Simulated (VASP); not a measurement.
Crystal: GeS.

```
CELL_PARAMETERS angstrom
10.65632 0.00000 0.00000
0.00000 3.67938 0.00000
0.00000 0.00000 4.35809
ATOMIC_POSITIONS crystal
Ge 0.12445 0.25000 0.13524
Ge 0.37555 0.75000 0.63524
Ge 0.62445 0.25000 0.36476
Ge 0.87555 0.75000 0.86476
S 0.84939 0.25000 0.49492
S 0.65061 0.75000 0.99492
S 0.34939 0.25000 0.00508
S 0.15061 0.75000 0.50508
```

- Program: VASP 6.6.1
- Task: relaxation of cell and atoms
- Functional: PBEsol
- Potentials or basis: VASP PAW PBE potentials, release 64 (Ge_d, S)
- Cutoff: 500 eV
- k mesh: 4 × 8 × 6
- Occupations: gaussian, width 0.02 eV
- Spin: no spin polarisation

At the start: pressure -2.7 GPa; volume 21.36 Å³/atom.

Q: How do energy, volume and symmetry change on relaxing?

A: Over 23 steps the energy falls by 14.9 meV/atom and the volume is 19.57 Å³/atom (-8.4 %); space group Pnma (No. 62, to 0.1 Å) before and after.

The path:
| step | energy change (eV) | largest force (eV/Å) | pressure (GPa) | volume (Å³) |
| --- | --- | --- | --- | --- |
| 1 | 0.0000 | 0.0763 | -2.72 | 170.87 |
| 2 | -0.0557 | 0.3607 | 0.74 | 162.06 |
| 3 | -0.0611 | 0.2605 | -0.10 | 164.01 |
| 4 | -0.0769 | 0.2015 | -0.09 | 162.71 |
| 5 | -0.0979 | 0.0862 | 0.05 | 158.85 |
| 6 | -0.1095 | 0.0431 | -0.05 | 158.18 |
| 7 | -0.1162 | 0.0659 | -0.28 | 156.89 |
| 8 | -0.1165 | 0.0519 | -0.25 | 157.13 |
| 9 | -0.1160 | 0.0606 | 0.46 | 155.53 |
| 10 | -0.1178 | 0.0211 | 0.08 | 156.40 |
| 11 | -0.1180 | 0.0217 | -0.05 | 156.65 |
| 12 | -0.1180 | 0.0191 | -0.03 | 156.61 |
| 13 | -0.1183 | 0.0138 | -0.03 | 156.62 |
| 14 | -0.1185 | 0.0155 | 0.00 | 156.65 |
| 15 | -0.1185 | 0.0249 | 0.02 | 156.71 |
| 16 | -0.1186 | 0.0197 | 0.00 | 156.68 |
| 17 | -0.1188 | 0.0130 | -0.02 | 156.68 |
| 18 | -0.1190 | 0.0166 | -0.05 | 156.70 |
| 19 | -0.1190 | 0.0188 | -0.06 | 156.70 |
| 20 | -0.1191 | 0.0166 | 0.06 | 156.45 |
| 21 | -0.1191 | 0.0166 | 0.07 | 156.43 |
| 22 | -0.1193 | 0.0071 | 0.04 | 156.49 |
| 23 | -0.1193 | 0.0020 | 0.01 | 156.55 |

Final structure:
```
CELL_PARAMETERS angstrom
10.29318 0.00000 0.00000
0.00000 3.65892 0.00000
0.00000 0.00000 4.15663
ATOMIC_POSITIONS crystal
Ge 0.11925 0.25000 0.12022
Ge 0.38075 0.75000 0.62022
Ge 0.61925 0.25000 0.37978
Ge 0.88075 0.75000 0.87978
S 0.85231 0.25000 0.49509
S 0.64769 0.75000 0.99509
S 0.35231 0.25000 0.00491
S 0.14769 0.75000 0.50491
```

Caveat: the PAW data sets were made with another functional, which shifts forces and pressure a little.

Time and hardware: the PBEsol cell relaxation behind this (8 atoms in its input) needed 1.9 h (wall time) on one MPI rank of virtual AMD Turin. Command: `mpirun -np 1 vasp_std > vasp.out`. The host was shared, so the time is rough.
